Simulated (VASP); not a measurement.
Set up this calculation in VASP 6.6.1, as the native input.

```
Task                   : single point
Functional             : PBEsol
Dispersion             : D3(BJ)
Potentials or basis    : VASP PAW PBE potentials, release 64 (As)
Cutoff                 : 400 eV
k mesh                 : 12 × 12 × 1
Occupations            : gaussian, width 0.04 eV
Spin                   : no spin polarisation
Dipole correction      : yes
Further INCAR settings : ALGO = Normal; EDIFF = 1e-06; NBANDS = 12; NELMDL = -8
```

The structure of As lies in POSCAR:

```
As
1.0
    3.4500125046      0.0000000000      0.0000000000
   -1.7250062523      2.9877984723      0.0000000000
    0.0000000000      0.0000000000     23.2400000000
As
2
Direct
    0.3333333333      0.6666666667      0.6092743144
    0.6666666667      0.3333333333      0.6702999347
```

These files were run (other wordings do the same):

INCAR

```
SYSTEM = As
ALGO = Normal
DIPOL = 0.5 0.5 0.640
EDIFF = 1E-6
ENCUT = 400
GGA = PS
GGA_COMPAT = .FALSE.
IDIPOL = 3
ISIF = 2
ISMEAR = 0
IVDW = 12
LASPH = .TRUE.
LCHARG = .TRUE.
LDIPOL = .TRUE.
LELF = .TRUE.
LREAL = .FALSE.
LVACPOTAV = .TRUE.
LVHAR = .TRUE.
LWAVE = .FALSE.
NBANDS = 12
NELM = 120
NELMDL = -8
PREC = Accurate
SIGMA = 0.04
```

KPOINTS

```
k-points
0
G
  12 12 1
  0 0 0
```

Potentials or basis: VASP PAW PBE potentials, release 64 (As).

Run with:

```sh
$ cat potpaw_PBE.64/As/POTCAR > POTCAR
$ mpirun -np 1 vasp_std > vasp.out
```

It gave:

```
Largest force              : 0.089 eV/Å
Band gap on the k mesh     : 1.15 eV (least direct gap 2.32 eV)
Dispersion energy per atom : -0.169 eV
```

Caveat: the PAW data sets were made with another functional, which shifts forces and pressure a little.

Wall time 51 s on 1 thread of Intel Xeon 8481C, on a shared host, peak memory 0.29 GiB.
